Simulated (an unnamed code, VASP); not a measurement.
Mg2C: VASP beside the unnamed code

POSCAR

```
Mg2C
1.0
    0.0000000000      2.7109426128      2.7109426128
    2.7109426128      0.0000000000      2.7109426128
    2.7109426128      2.7109426128      0.0000000000
C Mg
1 2
Direct
    0.0000000000      0.0000000000      0.0000000000
    0.2500000000      0.2500000000      0.2500000000
    0.7500000000      0.7500000000      0.7500000000
```

INCAR.step1

```
PREC = Accurate
ENCUT = 520
EDIFF = 1E-5
ISMEAR = 0
SIGMA = 0.01
LREAL = False
LASPH = True
NELM = 80
ALGO = Normal
ISIF = 2
LWAVE = True
LCHARG = False
NBANDS = 11
GGA = PE
```

INCAR.step2

```
PREC = Accurate
ENCUT = 520
EDIFF = 1E-6
ISMEAR = 0
SIGMA = 0.01
LREAL = False
LASPH = True
NELM = 80
ALGO = Normal
ISIF = 2
LWAVE = False
LCHARG = False
METAGGA = R2SCAN
LHFCALC = True
AEXX = 0.1
LMIXTAU = True
PRECFOCK = Normal
NBANDS = 11
ISTART = 1
```

KPOINTS

```
Automatic mesh
0
Gamma
  6 6 6
```

Input for the unnamed code:

```yaml
crystal:
  lattice:
    - [0.0, 2.7109426128, 2.7109426128]
    - [2.7109426128, 0.0, 2.7109426128]
    - [2.7109426128, 2.7109426128, 0.0]
  atoms:
    - { symbol: C, position: [0.0, 0.0, 0.0] }
    - { symbol: Mg, position: [0.25, 0.25, 0.25] }
    - { symbol: Mg, position: [0.75, 0.75, 0.75] }
kpoints:
  mp_grid: { grid: [6, 6, 6] }
  band_path:
    path:
      - [0.0, 0.0, 0.0]
      - [0.5, 0.0, 0.5]
      - [0.625, 0.25, 0.625]
      - [0.375, 0.375, 0.75]
      - [0.5, 0.5, 0.5]
      - [0.5, 0.25, 0.75]
      - [0.0375, 0.0375, 0.075]
    npoints: 1
hamiltonian:
  xc: r2scanh
scf:
  occupations: { method: fixed }
  n_extra_bands: 4
output:
  forces: true
  stress: true
  eigenvalues: true
```

Alike in both runs: task single point; functional r2SCANh; k mesh 6 × 6 × 6; no spin polarisation.

|  | VASP | unnamed code |
| --- | --- | --- |
| version | VASP 6.6.1 | unnamed code |
| potentials or method | VASP PAW PBE potentials, release 64 (C, Mg) | plane waves, PAW |
| plane-wave cutoff (eV) | 520 | 500 |
| occupations | gaussian, width 0.01 eV | fixed |
| valence electrons in the cell | 8 | 24 |

The unnamed code gave:

* gap on the k mesh at the Fermi level (eV): 1.58
* pressure (GPa): -0.6

Question: Which values does VASP return?

Answer: gap on the k mesh at the Fermi level (eV): 1.58; pressure (GPa): -1.0.

VASP's potentials were made for PBE, not for r2SCANh. VASP's potentials hold 8 valence electrons a cell and the unnamed code's 24, so a difference there can come from the potentials and not from the codes. The unnamed code's warnings: stress exchange threshold loose, stress scf threshold loose.
